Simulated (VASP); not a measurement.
# MgZn2O3 (P-3m1) in VASP: single point with LDA+U

Aim: the single point of MgZn2O3 with LDA+U.

Everything below comes from runs of VASP 6.6.1. Logs are shortened: lines on timing, memory, paths and dates and some standing lists are left out, and cuts for length are marked.

**1. The cell of the first run**

It takes space group P-3m1 (No. 164, trigonal). Conventional cell: a = 3.053 Å, b = 3.053 Å, c = 7.452 Å, α = 90.00°, β = 90.00°, γ = 120.00°. Within 2.8 Å of Mg (site symmetry -3m) lie 6 O at 2.13 Å. Zn (site symmetry 3m) has 6 O at 2.16 to 2.17 Å within 2.9 Å. Within 2.8 Å of O (site symmetry 3m) lie 3 Mg at 2.13 Å and 3 Zn at 2.17 Å. O (site symmetry -3m) has 6 Zn at 2.16 Å within 2.9 Å.

**2. Single point, LDA+U**

INCAR

```
ALGO = Normal
EDIFF = 1E-6
ENCUT = 600
GGA = CA
GGA_COMPAT = False
ISIF = 2
ISMEAR = 0
LASPH = True
LCHARG = False
LDAU = True
LDAUJ = 0 0 0
LDAUL = -1 2 -1
LDAUPRINT = 1
LDAUTYPE = 2
LDAUU = 0 4 0
LREAL = False
LWAVE = False
NBANDS = 31
NELM = 200
PREC = Accurate
SIGMA = 0.01
```

KPOINTS

```
k-points
0
Gamma
  5 5 2
```

POSCAR

```
MgZn2O3
1.0
    3.0525990000      0.0000000000      0.0000000000
   -1.5263000000      2.6436280000      0.0000000000
    0.0000000000      0.0000000000      7.4520430000
Mg Zn O
1 2 3
Direct
    0.0000000000      0.0000000000      0.0000000000
    0.3333333333      0.6666666667      0.6684160000
    0.6666666667      0.3333333333      0.3315840000
    0.3333333333      0.6666666667      0.1607000000
    0.6666666667      0.3333333333      0.8393000000
    0.0000000000      0.0000000000      0.5000000000
```

Potentials or basis: VASP PAW LDA potentials, release 64 (Mg, Zn, O).

Command:

```bash
$ cat potpaw_LDA.64/Mg/POTCAR potpaw_LDA.64/Zn/POTCAR potpaw_LDA.64/O/POTCAR > POTCAR
$ mpirun -np 1 vasp_std > vasp.out
```

OUTCAR:

```text
EDIFF = 1E-6
   ENCUT = 600
   GGA = CA
   ISIF = 2
   ISMEAR = 0
   LASPH = True
   LREAL = False
   NELM = 200
   PREC = Accurate

 ion  position               nearest neighbor table
   1  0.000  0.000  0.000-   5 2.13   4 2.13   5 2.13   4 2.13   4 2.13   5 2.13   2 3.04   3 3.04
                             3 3.04   2 3.04   2 3.04   3 3.04
   2  0.333  0.667  0.668-   6 2.16   6 2.16   6 2.16   5 2.17   5 2.17   5 2.17   1 3.04   1 3.04
                             1 3.04
   3  0.667  0.333  0.332-   6 2.16   6 2.16   6 2.16   4 2.17   4 2.17   4 2.17   1 3.04   1 3.04
                             1 3.04
   4  0.333  0.667  0.161-   1 2.13   1 2.13   1 2.13   3 2.17   3 2.17   3 2.17
   5  0.667  0.333  0.839-   1 2.13   1 2.13   1 2.13   2 2.17   2 2.17   2 2.17
   6  0.000  0.000  0.500-   3 2.16   2 2.16   3 2.16   2 2.16   2 2.16   3 2.16

  LATTYP: Found a hexagonal cell.
 ALAT       =     3.0525990000
 C/A-ratio  =     2.4412125536

  Lattice vectors:

 A1 = (   3.0525990000,   0.0000000000,   0.0000000000)
 A2 = (  -1.5263000000,   2.6436280000,   0.0000000000)
 A3 = (   0.0000000000,   0.0000000000,   7.4520430000)

Analysis of symmetry for initial positions (statically):
=====================================================================
 Subroutine PRICEL returns:
 Original cell was already a primitive cell.

 Routine SETGRP: Setting up the symmetry group for a
 hexagonal supercell.

 Subroutine GETGRP returns: Found 12 space group operations
 (whereof 12 operations were pure point group operations)
 out of a pool of 24 trial point group operations.

The static configuration has the point symmetry D_3d.

Analysis of symmetry for dynamics (positions and initial velocities):
=====================================================================
 Subroutine PRICEL returns:
 Original cell was already a primitive cell.

 Routine SETGRP: Setting up the symmetry group for a
 hexagonal supercell.

 Subroutine GETGRP returns: Found 12 space group operations
 (whereof 12 operations were pure point group operations)
 out of a pool of 24 trial point group operations.

The dynamic configuration has the point symmetry D_3d.

 Subroutine INISYM returns: Found 12 space group operations
 (whereof 12 operations are pure point group operations),
 and found     1 'primitive' translations

----------------------------------------------------------------------------------------

                                     Primitive cell

  volume of cell :      60.1375

  direct lattice vectors                    reciprocal lattice vectors
     3.052599000  0.000000000  0.000000000     0.327589703  0.189134085  0.000000000
    -1.526300000  2.643628000  0.000000000     0.000000000  0.378268047  0.000000000
     0.000000000  0.000000000  7.452043000     0.000000000  0.000000000  0.134191389

  length of vectors
     3.052599000  3.052599006  7.452043000     0.378268048  0.378268047  0.134191389

  position of ions in fractional coordinates (direct lattice)
     0.000000000  0.000000000  0.000000000
     0.333333333  0.666666667  0.668416000
     0.666666667  0.333333333  0.331584000
     0.333333333  0.666666667  0.160700000
     0.666666667  0.333333333  0.839300000
     0.000000000  0.000000000  0.500000000

  ion indices of the primitive-cell ions
   primitive index   ion index
[... 96 lines left out ...]
   LEPSILON=     F    determine dielectric tensor
   LRPA    =     F    only Hartree local field effects (RPA)
 non-spin polarized calculation
 Gauss-broadening in eV      SIGMA  =   0.01
  energy-cutoff  :      600.00
  volume of cell :       60.14
 maximum number of plane-waves:      2020
   NGX = 13   NGY = 13   NGZ = 29

atom =   2  type =  2  l = 2

 onsite density matrix

spin component  1

  0.9969 -0.0000  0.0000 -0.0143 -0.0000
 -0.0000  1.0075  0.0000 -0.0000 -0.0143
  0.0000  0.0000  0.9870 -0.0000 -0.0000
 -0.0143 -0.0000 -0.0000  1.0075  0.0000
 -0.0000 -0.0143 -0.0000  0.0000  0.9969

spin component  2

  0.9969 -0.0000  0.0000 -0.0143 -0.0000
 -0.0000  1.0075  0.0000 -0.0000 -0.0143
  0.0000  0.0000  0.9870 -0.0000 -0.0000
 -0.0143 -0.0000 -0.0000  1.0075  0.0000
 -0.0000 -0.0143 -0.0000  0.0000  0.9969

 occupancies and eigenvectors

  o =  0.9869  v =  0.4145  0.4924 -0.0000  0.2879  0.7091  0.0000  0.0000  0.0000  0.0000  0.0000      0.0000  0.0000  0.0000  0.0000  0.0000  0.0000  0.0000  0.0000  0.0000  0.0000
  o =  0.9869  v =  0.0000  0.0000  0.0000  0.0000  0.0000  0.4145  0.4924 -0.0000  0.2879  0.7091      0.0000  0.0000  0.0000  0.0000  0.0000  0.0000  0.0000  0.0000  0.0000  0.0000
  o =  0.9869  v = -0.7091  0.2879  0.0022 -0.4924  0.4145  0.0000  0.0000  0.0000  0.0000  0.0000      0.0000  0.0000  0.0000  0.0000  0.0000  0.0000  0.0000  0.0000  0.0000  0.0000
  o =  0.9869  v =  0.0000  0.0000  0.0000  0.0000  0.0000 -0.7091  0.2879  0.0022 -0.4924  0.4145      0.0000  0.0000  0.0000  0.0000  0.0000  0.0000  0.0000  0.0000  0.0000  0.0000
  o =  0.9870  v =  0.0000  0.0000  0.0000  0.0000  0.0000  0.0016 -0.0006  1.0000  0.0011 -0.0009      0.0000  0.0000  0.0000  0.0000  0.0000  0.0000  0.0000  0.0000  0.0000  0.0000
  o =  0.9870  v =  0.0016 -0.0006  1.0000  0.0011 -0.0009  0.0000  0.0000  0.0000  0.0000  0.0000      0.0000  0.0000  0.0000  0.0000  0.0000  0.0000  0.0000  0.0000  0.0000  0.0000
  o =  1.0174  v =  0.0000  0.0000  0.0000  0.0000  0.0000  0.2879 -0.7091  0.0000 -0.4145  0.4925      0.0000  0.0000  0.0000  0.0000  0.0000  0.0000  0.0000  0.0000  0.0000  0.0000
  o =  1.0174  v =  0.2879 -0.7091  0.0000 -0.4145  0.4925  0.0000  0.0000  0.0000  0.0000  0.0000      0.0000  0.0000  0.0000  0.0000  0.0000  0.0000  0.0000  0.0000  0.0000  0.0000
  o =  1.0174  v =  0.0000  0.0000  0.0000  0.0000  0.0000 -0.4925 -0.4145 -0.0000  0.7091  0.2879      0.0000  0.0000  0.0000  0.0000  0.0000  0.0000  0.0000  0.0000  0.0000  0.0000
  o =  1.0174  v = -0.4925 -0.4145 -0.0000  0.7091  0.2879  0.0000  0.0000  0.0000  0.0000  0.0000      0.0000  0.0000  0.0000  0.0000  0.0000  0.0000  0.0000  0.0000  0.0000  0.0000

atom =   3  type =  2  l = 2

 onsite density matrix

spin component  1

  0.9969 -0.0000  0.0000 -0.0143 -0.0000
 -0.0000  1.0075  0.0000 -0.0000 -0.0143
  0.0000  0.0000  0.9870 -0.0000 -0.0000
 -0.0143 -0.0000 -0.0000  1.0075  0.0000
 -0.0000 -0.0143 -0.0000  0.0000  0.9969

spin component  2

  0.9969 -0.0000  0.0000 -0.0143 -0.0000
 -0.0000  1.0075  0.0000 -0.0000 -0.0143
  0.0000  0.0000  0.9870 -0.0000 -0.0000
 -0.0143 -0.0000 -0.0000  1.0075  0.0000
 -0.0000 -0.0143 -0.0000  0.0000  0.9969

 occupancies and eigenvectors

  o =  0.9869  v =  0.4145  0.4924 -0.0000  0.2879  0.7091  0.0000  0.0000  0.0000  0.0000  0.0000      0.0000  0.0000  0.0000  0.0000  0.0000  0.0000  0.0000  0.0000  0.0000  0.0000
  o =  0.9869  v =  0.0000  0.0000  0.0000  0.0000  0.0000  0.4145  0.4924 -0.0000  0.2879  0.7091      0.0000  0.0000  0.0000  0.0000  0.0000  0.0000  0.0000  0.0000  0.0000  0.0000
  o =  0.9869  v = -0.7091  0.2879  0.0022 -0.4924  0.4145  0.0000  0.0000  0.0000  0.0000  0.0000      0.0000  0.0000  0.0000  0.0000  0.0000  0.0000  0.0000  0.0000  0.0000  0.0000
  o =  0.9869  v =  0.0000  0.0000  0.0000  0.0000  0.0000 -0.7091  0.2879  0.0022 -0.4924  0.4145      0.0000  0.0000  0.0000  0.0000  0.0000  0.0000  0.0000  0.0000  0.0000  0.0000
  o =  0.9870  v =  0.0000  0.0000  0.0000  0.0000  0.0000  0.0016 -0.0006  1.0000  0.0011 -0.0009      0.0000  0.0000  0.0000  0.0000  0.0000  0.0000  0.0000  0.0000  0.0000  0.0000
  o =  0.9870  v =  0.0016 -0.0006  1.0000  0.0011 -0.0009  0.0000  0.0000  0.0000  0.0000  0.0000      0.0000  0.0000  0.0000  0.0000  0.0000  0.0000  0.0000  0.0000  0.0000  0.0000
  o =  1.0174  v =  0.0000  0.0000  0.0000  0.0000  0.0000  0.2879 -0.7091  0.0000 -0.4145  0.4925      0.0000  0.0000  0.0000  0.0000  0.0000  0.0000  0.0000  0.0000  0.0000  0.0000
  o =  1.0174  v =  0.2879 -0.7091  0.0000 -0.4145  0.4925  0.0000  0.0000  0.0000  0.0000  0.0000      0.0000  0.0000  0.0000  0.0000  0.0000  0.0000  0.0000  0.0000  0.0000  0.0000
  o =  1.0174  v =  0.0000  0.0000  0.0000  0.0000  0.0000 -0.4925 -0.4145 -0.0000  0.7091  0.2879      0.0000  0.0000  0.0000  0.0000  0.0000  0.0000  0.0000  0.0000  0.0000  0.0000
  o =  1.0174  v = -0.4925 -0.4145 -0.0000  0.7091  0.2879  0.0000  0.0000  0.0000  0.0000  0.0000      0.0000  0.0000  0.0000  0.0000  0.0000  0.0000  0.0000  0.0000  0.0000  0.0000

 number of electron      44.0000034 magnetization

 Free energy of the ion-electron system (eV)
  ---------------------------------------------------
  ext. energy  EPLUGINS =         0.00000000
  ---------------------------------------------------
  free energy    TOTEN  =       -33.89325602 eV

  energy without entropy =      -33.89325602  energy(sigma->0) =      -33.89325602

 E-fermi :   1.9950     XC(G=0): -12.1891

 val. band max:        1.9332394831   @ k =   0.0000   0.0000   0.0000
 cond. band min:       3.9660804171   @ k =   0.0000   0.0000   0.0000
 fundamental gap:      2.0328409340
 Fermi energy:         1.9950499696

 k-point     1 :       0.0000    0.0000    0.0000
  band No.  band energies     occupation
      1     -15.4070      2.00000
      2     -14.5196      2.00000
      3     -14.3977      2.00000
      4      -4.8410      2.00000
      5      -4.6077      2.00000
      6      -4.6077      2.00000
[... 329 lines left out ...]
     30      13.2473      0.00000
     31      13.7361      0.00000

------------------------ aborting loop because EDIFF is reached ----------------------------------------

  FORCE on cell =-STRESS in cart. coord.  units (eV):
  Direction    XX          YY          ZZ          XY          YZ          ZX
  --------------------------------------------------------------------------------------
  -------------------------------------------------------------------------------------
  Total       -6.9659753     -6.9659738     -7.0734611      0.0000013      0.0000000      0.0000000
  in kB     -185.5867907   -185.5867512   -188.4504151      0.0000351      0.0000000      0.0000000
  external PRESSURE =    -186.5413190 kB  Pullay stress =       0.0000000 kB

 VOLUME and BASIS-vectors are now :
 -----------------------------------------------------------------------------
  energy-cutoff  :      600.00
  volume of cell :       60.14
      direct lattice vectors                 reciprocal lattice vectors
     3.052599000  0.000000000  0.000000000     0.327589703  0.189134085  0.000000000
    -1.526300000  2.643628000  0.000000000     0.000000000  0.378268047  0.000000000
     0.000000000  0.000000000  7.452043000     0.000000000  0.000000000  0.134191389

 POSITION                                       TOTAL-FORCE (eV/Angst)
 -----------------------------------------------------------------------------------
      0.00000      0.00000      0.00000         0.000000      0.000000      0.000000
     -0.00000      1.76242      4.98106         0.000000     -0.000000      0.001073
      1.52630      0.88121      2.47098        -0.000000      0.000000     -0.001073
     -0.00000      1.76242      1.19754        -0.000000     -0.000000      0.414915
      1.52630      0.88121      6.25450         0.000000      0.000000     -0.414915
      0.00000      0.00000      3.72602         0.000000      0.000000      0.000000
 -----------------------------------------------------------------------------------
    total drift:                               -0.000000      0.000000      0.000000

  FREE ENERGIE OF THE ION-ELECTRON SYSTEM (eV)
  ---------------------------------------------------
  free  energy   TOTEN  =       -33.8932560170 eV

  energy  without entropy=      -33.8932560170  energy(sigma->0) =      -33.89325602
```

Wall time 17 s (1 thread of Intel Xeon 8481C, shared host); peak memory 0.16 GiB.

Results:

```yaml
Free_energy: -33.8933 eV
Pressure: -18.7 GPa
Largest_force: 0.415 eV/Å
Band_gap_on_the_k_mesh: 2.03 eV
```

Forces in eV/Å, atoms in the order of the input:
```
Mg   0.000  0.000  0.000
Zn   0.000  0.000  0.001
Zn   0.000  0.000 -0.001
O    0.000  0.000  0.415
O    0.000  0.000 -0.415
O    0.000  0.000  0.000
```

Eigenvalues of the final occupation matrices:
| site | spin | trace | eigenvalues |
| --- | --- | --- | --- |
| site 2 d | 1 | 5.00 | 0.99 0.99 0.99 1.02 1.02 |
| site 2 d | 2 | 5.00 | 0.99 0.99 0.99 1.02 1.02 |
| site 3 d | 1 | 5.00 | 0.99 0.99 0.99 1.02 1.02 |
| site 3 d | 2 | 5.00 | 0.99 0.99 0.99 1.02 1.02 |

Caveat: the k points lie up to 0.48 Å⁻¹ apart.
